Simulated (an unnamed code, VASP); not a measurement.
One calculation of SnO2, two programs

```
CELL_PARAMETERS angstrom
3.22750 0.00000 0.00000
-1.61375 2.79510 0.00000
0.00000 0.00000 28.22899
ATOMIC_POSITIONS crystal
Sn 0.33333 0.66667 0.31882
O 0.66667 0.33333 0.35466
O 0.00000 0.00000 0.28298
```

Alike in both runs: functional PBE; k mesh 12 × 12 × 1; occupations gaussian, width 0.02 eV; no spin polarisation.

The unnamed code relaxed the structure, and its values are those at the end. VASP's run is a single point on that final structure, the one shown.

|  | VASP | unnamed code |
| --- | --- | --- |
| version | VASP 6.6.1 | unnamed code |
| potentials or method | VASP PAW PBE potentials, release 64 (Sn_d, O), cutoff 520 eV | scalar-relativistic, plane waves, PAW |
| valence electrons in the cell | 26 | 26 |

|  | VASP | unnamed code | unnamed code less VASP |
| --- | --- | --- | --- |
| gap on the k mesh at the Fermi level (eV) | 2.59 | 2.61 | +0.024 |
| least direct gap on the mesh (eV) | 3.15 | 3.17 | +0.016 |
| rms of the force components (eV/Å) | 0.024 | 0.000 | -0.0237 |

With one functional, cell and mesh, what is left measures potentials, basis and numerics. The unnamed code's warnings: xc potential rough in thin density.

How long it took:

- unnamed code: 5.6 s of wall time on 4 threads of an Intel Xeon Platinum 8259CL (Skylake/Cascade Lake), started by `dft run input.yaml --threads 4 --pin off --max-ram 11264MiB --backend cpu --events-out ev --progress --plain --runs-dir out`.

Each run was timed once on a host shared with other jobs, which can slow it. The unnamed code's time covers its whole relaxation, of 2 steps. The unnamed code was a development build. These times show the scale of the cost.
